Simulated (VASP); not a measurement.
Write the native input for VASP 6.6.1 that does the following.

* Task: single point
* Functional: PBE
* Dispersion: D3(BJ)
* Potentials or basis: VASP PAW PBE potentials, release 64 (W_sv)
* Cutoff: 520 eV
* k mesh: 3 × 3 × 3
* Occupations: gaussian, width 0.1 eV
* Spin: no spin polarisation
* Dipole correction: no
* Further INCAR settings: LREAL = Auto; ALGO = Normal; EDIFF = 1e-07; NBANDS = 118

The structure of W (a cell with a defect) lies in POSCAR:

```
W
1.0
    6.3200000000      0.0000000000      0.0000000000
    0.0000000000      6.3200000000      0.0000000000
    0.0000000000      0.0000000000      6.3200000000
W
15
Direct
    0.1267574367     -0.1260612342     -0.1255414557
    0.5073226266      0.0043987342      0.0053123418
   -0.0048227848      0.4925351266      0.0050037975
   -0.0049794304      0.0043276899      0.4930634494
    0.2467564873      0.2451870253      0.2460792722
    0.4948262658      0.5046596519     -0.0014564873
    0.4947518987     -0.0023015823      0.5055221519
    0.7482066456      0.2511356013      0.2519411392
    0.0016441456      0.5045849684      0.5052778481
    0.2535686709      0.7457751582      0.2585253165
    0.2535677215      0.2576338608      0.7466427215
    0.5001900316      0.4992875000      0.5002378165
    0.7542099684      0.7526500000      0.2464414557
    0.7542216772      0.2454447785      0.7535852848
    0.7425775316      0.7461876582      0.7471363924
```

These files were run (other wordings do the same):

INCAR

```
  PREC = Accurate
  ENCUT = 520
  EDIFF = 1E-7
  ISMEAR = 0
  SIGMA = 0.1
  LREAL = Auto
  LASPH = True
  NELM = 60
  ALGO = Normal
  ISIF = 2
  LWAVE = False
  LCHARG = False
  GGA = PE
  IVDW = 12
  NBANDS = 118
```

KPOINTS

```
Automatic mesh
0
Gamma
  3 3 3
```

Potentials or basis: VASP PAW PBE potentials, release 64 (W_sv).

Command:

```bash
$ cat potpaw_PBE.64/W_sv/POTCAR > POTCAR
$ mpirun -np 1 vasp_std > vasp.out
```

Results of the run:

```
Pressure                   : -5.5 GPa
Largest force              : 0.058 eV/Å
Band gap on the k mesh     : zero (bands 105 and 106 overlap by 0.16 eV)
Dispersion energy per atom : -0.654 eV
```

Caveat: spin-orbit coupling is left out, which moves the levels of the heavy elements.

It took 14 min on 1 thread of Intel Xeon 8481C (shared host), peak memory 0.47 GiB.
